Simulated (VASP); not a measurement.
Here is a VASP 6.6.1 calculation.

The input INCAR:

```
PREC = Accurate ; ENCUT = 500
EDIFF = 1E-6 ; ISMEAR = 0
SIGMA = 0.02 ; LREAL = F
LASPH = T ; NELM = 120
ALGO = Normal ; ISIF = 2
LWAVE = F ; LCHARG = F
GGA = PE ; NBANDS = 40
GGA_COMPAT = F
```

File KPOINTS:

```
Automatic mesh
0
Gamma
  6 6 4
```

The input POSCAR:

```
In2SiS5
1.0
    5.7020059785     -2.7078731516     -0.1382423840
    5.7020059785      2.7078731516     -0.1382423840
   -5.3452506972      0.0000000000      6.2605192634
In Si S
2 1 5
Direct
    0.4325150861      0.4088728954      0.2178525063
    0.5911271046      0.5674849139      0.7821474937
    0.0153487667      0.9846512333      0.0000000000
    0.0947931744      0.6888675645      0.7077917636
    0.3111324355      0.9052068256      0.2922082364
    0.7944091920      0.2055908080      0.5000000000
    0.9461830896      0.4355088489      0.1209864006
    0.5644911511      0.0538169104      0.8790135994
```

Potentials or basis: VASP PAW PBE potentials, release 64 (In_d, Si, S).

Command:

```console
$ cat potpaw_PBE.64/In_d/POTCAR potpaw_PBE.64/Si/POTCAR potpaw_PBE.64/S/POTCAR > POTCAR
$ mpirun -np 1 vasp_std > vasp.out
```

Task: Predict the band gap on the k mesh.

Result: 1.62 eV.

Task: What does it give for the largest force?

Result: 0.039 eV/Å.

Forces on the atoms (eV/Å):
```
In   0.003 -0.010  0.015
In  -0.003 -0.010 -0.015
Si   0.000  0.003  0.000
S    0.000  0.016  0.036
S    0.000  0.016 -0.036
S    0.000  0.018  0.000
S   -0.021 -0.016 -0.013
S    0.021 -0.016  0.013
```

Caveat: spin-orbit coupling is left out, which moves the levels of the heavy elements. A k mesh can miss the band edges.

The PBE single point behind this (8 atoms in its input) took 6.9 min (wall time) on one MPI rank of virtual AMD Turin. The host was shared with other jobs.
